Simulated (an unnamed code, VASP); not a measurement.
**Ta2N in VASP and in the unnamed code**

```
CELL_PARAMETERS angstrom
3.06184 -0.14283 0.00000
-1.65462 2.72305 0.00000
0.00000 0.00000 5.12226
ATOMIC_POSITIONS crystal
Ta 0.66667 0.33333 0.74669
Ta 0.33333 0.66667 0.25331
N 0.00000 0.00000 0.00000
```

Change from the starting cell: engineering shear strain xy -0.0933, normal strain along z +0.0700.

Alike in both runs: task single point; functional LDA; k mesh 15 × 15 × 8; occupations gaussian, width 0.15 eV; no spin polarisation.

|  | VASP | unnamed code |
| --- | --- | --- |
| version | VASP 6.6.1 | unnamed code |
| potentials or method | VASP PAW LDA potentials, release 64 (Ta_pv, N), cutoff 520 eV | scalar-relativistic, plane waves, PAW |
| valence electrons in the cell | 27 | 31 |

|  | VASP | unnamed code | unnamed code less VASP |
| --- | --- | --- | --- |
| gap on the k mesh at the Fermi level (eV) | none | none | - |
| pressure (GPa) | -15.0 | -16.3 | -1.23 |
| traceless stress, the component that is largest in VASP (GPa) | 12.31 | 12.21 | -0.101 |
| rms of the force components (eV/Å) | 0.127 | 0.107 | -0.0198 |

LDA's correlation is that of Perdew and Zunger in VASP and of Perdew and Wang (1992) in the unnamed code. Atom by atom the forces differ by 0.022 eV/Å (rms over components). A gap of «none» marks a metal or a gap that the smearing closes. VASP's potentials hold 27 valence electrons a cell and the unnamed code's 31, so a difference there can come from the potentials and not from the codes.

Spin-orbit coupling is off throughout.

How long it took:

|  | VASP | unnamed code |
| --- | --- | --- |
| wall time | not given | 60 s |
| run on | 1 core | 2 threads |
| processor | Intel Xeon 6975P-C (Granite Rapids) | Arm Neoverse N1 |
| launch command | `mpirun -np 1 vasp_std > vasp.out` | `dft run input.yaml --threads 2 --pin off --max-ram 4096MiB --backend cpu --events-out ev --progress --plain --runs-dir out` |

Each time is that of a single run on a shared host, so it is rough. A run may also have computed things that aren't shown. The unnamed code was a development build. These times show the scale of the cost.
